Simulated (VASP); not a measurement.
# As (R-3m) in VASP: further runs, part 2 of 2

VASP 6.6.1. Earlier steps stand in the parts before.

## 6. Single point, RPBE+D4

This run uses another cell than the first one, of 19.99 Å³/atom, 0.910 times its volume.

INCAR reads:

```
  PREC = Accurate
  ENCUT = 520
  EDIFF = 1E-7
  ISMEAR = -1
  SIGMA = 0.05
  LREAL = False
  LASPH = True
  NELM = 80
  ALGO = Normal
  ISIF = 2
  LWAVE = False
  LCHARG = False
  GGA = RP
  IVDW = 13
  NBANDS = 12
```

KPOINTS reads:

```
Automatic mesh
0
Gamma
  9 9 9
```

POSCAR reads:

```
As
1.0
    1.8778722741      1.0841900629      3.2732055150
   -1.8778722741      1.0841900629      3.2732055150
    0.0000000000     -2.1683801259      3.2732055150
As
2
Direct
    0.2324550828      0.2324550828      0.2324550828
    0.7675449172      0.7675449172      0.7675449172
```

Potentials or basis: VASP PAW PBE potentials, release 64 (As).

Started as:

```
cat potpaw_PBE.64/As/POTCAR > POTCAR
mpirun -np 1 vasp_std > vasp.out
```

OUTCAR:

```text
PREC = Accurate
   ENCUT = 520
   EDIFF = 1E-7
   ISMEAR = -1
   LREAL = False
   LASPH = True
   NELM = 80
   ISIF = 2
   GGA = RP
   IVDW = 13

 ion  position               nearest neighbor table
   1  0.232  0.232  0.232-   2 2.52   2 2.52   2 2.52
   2  0.768  0.768  0.768-   1 2.52   1 2.52   1 2.52

  LATTYP: Found a trigonal (rhomboedric) cell.
 ALAT       =     3.9262891786
 COS(alpha) =     0.5424932255

  Lattice vectors:

 A1 = (   1.8778722741,   1.0841900629,   3.2732055150)
 A2 = (  -1.8778722741,   1.0841900629,   3.2732055150)
 A3 = (   0.0000000000,  -2.1683801259,   3.2732055150)

Analysis of symmetry for initial positions (statically):
=====================================================================
 Subroutine PRICEL returns:
 Original cell was already a primitive cell.

 Routine SETGRP: Setting up the symmetry group for a
 trigonal (rhombohedral) supercell.

 Subroutine GETGRP returns: Found 12 space group operations
 (whereof 12 operations were pure point group operations)
 out of a pool of 12 trial point group operations.

The static configuration has the point symmetry D_3d.

Analysis of symmetry for dynamics (positions and initial velocities):
[... 174 lines left out ...]
      7       9.6533      0.00000
      8       9.6533      0.00000
      9      12.6102      0.00000
     10      12.6102      0.00000
     11      13.0324      0.00000
     12      14.7413      0.00000
[... 331 lines left out ...]
 k-point    24 :       0.4444    0.4444    0.0000
  band No.  band energies     occupation
      1      -6.2448      2.00000
      2      -2.9762      2.00000
      3      -0.1506      2.00000
      4       1.8210      2.00000
      5       1.8565      2.00000
      6       7.9771      0.00000
      7      12.2643      0.00000
      8      13.0754      0.00000
      9      14.0215      0.00000
     10      16.9272      0.00000
     11      18.8119      0.00000
     12      20.3318      0.00000

 [... further k-points ...]

------------------------ aborting loop because EDIFF is reached ----------------------------------------

  DFT-D4 for vdW energy calculation

  Edisp (eV):   -1.94503

  FORCE on cell =-STRESS in cart. coord.  units (eV):
  Direction    XX          YY          ZZ          XY          YZ          ZX
  --------------------------------------------------------------------------------------
  -------------------------------------------------------------------------------------
  Total       0.06986     0.06986     0.04773     0.00000    -0.00000     0.00000
  in kB       2.79930     2.79930     1.91244     0.00000    -0.00000     0.00000
  external pressure =        2.50 kB  Pullay stress =        0.00 kB

 VOLUME and BASIS-vectors are now :
 -----------------------------------------------------------------------------
  energy-cutoff  :      520.00
  volume of cell :       39.98
      direct lattice vectors                 reciprocal lattice vectors
     1.877872274  1.084190063  3.273205515     0.266258790  0.153724584  0.101836970
    -1.877872274  1.084190063  3.273205515    -0.266258790  0.153724584  0.101836970
     0.000000000 -2.168380126  3.273205515     0.000000000 -0.307449168  0.101836970

 POSITION                                       TOTAL-FORCE (eV/Angst)
 -----------------------------------------------------------------------------------
      0.00000     -0.00000      2.28262         0.000000     -0.000000      0.045513
      0.00000     -0.00000      7.53700         0.000000      0.000000     -0.045513
 -----------------------------------------------------------------------------------
    total drift:                                0.000000     -0.000000      0.000000

  FREE ENERGIE OF THE ION-ELECTRON SYSTEM (eV)
  ---------------------------------------------------
  free  energy   TOTEN  =       -10.4241018707 eV

  energy  without entropy=      -10.4224106962  energy(sigma->0) =      -10.42325628
```

OSZICAR:

```text
N       E                     dE             d eps       ncg     rms          rms(c)
DAV:   1     0.301119031611E+02    0.30112E+02   -0.42390E+03  2040   0.701E+02
DAV:   2    -0.692649812831E+01   -0.37038E+02   -0.35290E+02  2744   0.112E+02
DAV:   3    -0.846746846738E+01   -0.15410E+01   -0.15343E+01  2604   0.234E+01
DAV:   4    -0.847423295728E+01   -0.67645E-02   -0.67637E-02  2308   0.173E+00
DAV:   5    -0.847424724913E+01   -0.14292E-04   -0.14292E-04  2560   0.878E-02    0.354E+00
DAV:   6    -0.847676348017E+01   -0.25162E-02   -0.26011E-03  2312   0.384E-01    0.213E+00
DAV:   7    -0.847873078094E+01   -0.19673E-02   -0.76737E-03  2328   0.650E-01    0.110E-01
DAV:   8    -0.847899654420E+01   -0.26576E-03   -0.23219E-04  2540   0.965E-02    0.300E-02
DAV:   9    -0.847906721657E+01   -0.70672E-04   -0.91609E-05  2328   0.640E-02    0.523E-03
DAV:  10    -0.847906856244E+01   -0.13459E-05   -0.31502E-06  2564   0.109E-02    0.280E-03
DAV:  11    -0.847906852878E+01    0.33652E-07   -0.79730E-07  2312   0.597E-03
   1 F= -.10424102E+02 E0= -.10423256E+02  d E =-.169117E-02
```

Run time: 17 s. Hardware: 1 thread of AMD EPYC 9R45 (Zen 5), shared host; peak memory 0.15 GiB.

Results:

* Free energy: -10.4241 eV
* Pressure: 0.3 GPa
* Largest force: 0.046 eV/Å
* Band gap on the k mesh: zero (filled and empty bands touch)
* Dispersion energy per atom: -0.973 eV

Forces on the atoms (eV/Å):
```
As   0.000  0.000  0.046
As   0.000  0.000 -0.046
```

Stress tensor (GPa, compression positive):
```
0.28 0.00 0.00
0.00 0.28 0.00
0.00 0.00 0.19
```

Caveat: the PAW data sets were made with another functional, which shifts forces and pressure a little; pairwise dispersion overbinds metals, which lowers pressure and volume.

## 7. The runs side by side

```tsv
level	potentials or basis	cell	gap on the mesh (eV)	pressure (GPa)	largest force (eV/Å)
LDA	VASP PAW LDA potentials, release 64 (As)	a = 4.158 Å, angles 54.2°, 2 atoms	none	-2.4	0.20
LDA	VASP PAW LDA potentials, release 64 (As)	a = 4.185 Å, angles 54.2°, 2 atoms	none	-3.7	0.08
LDA	VASP PAW LDA potentials, release 64 (As)	a = 4.212 Å, angles 54.2°, 2 atoms	none	-4.9	0.04
PBEsol+D3(BJ)	VASP PAW PBE potentials, release 64 (As)	a = 3.913 Å, angles 57.2°, 2 atoms	none	0.5	0.06
RPBE+D4	VASP PAW PBE potentials, release 64 (As)	a = 3.926 Å, angles 57.1°, 2 atoms	none	0.3	0.05
```

Alike in all rows: task single point; no spin polarisation; k mesh 9 × 9 × 9; cutoff (eV) 520; smearing fermi-dirac 0.05 eV.

Caveats: the PAW data sets were made with another functional, which shifts forces and pressure a little (some runs); pairwise dispersion overbinds metals, which lowers pressure and volume (some runs).

Total energies depend on the potentials used, so only differences within one code and one set of settings carry meaning.
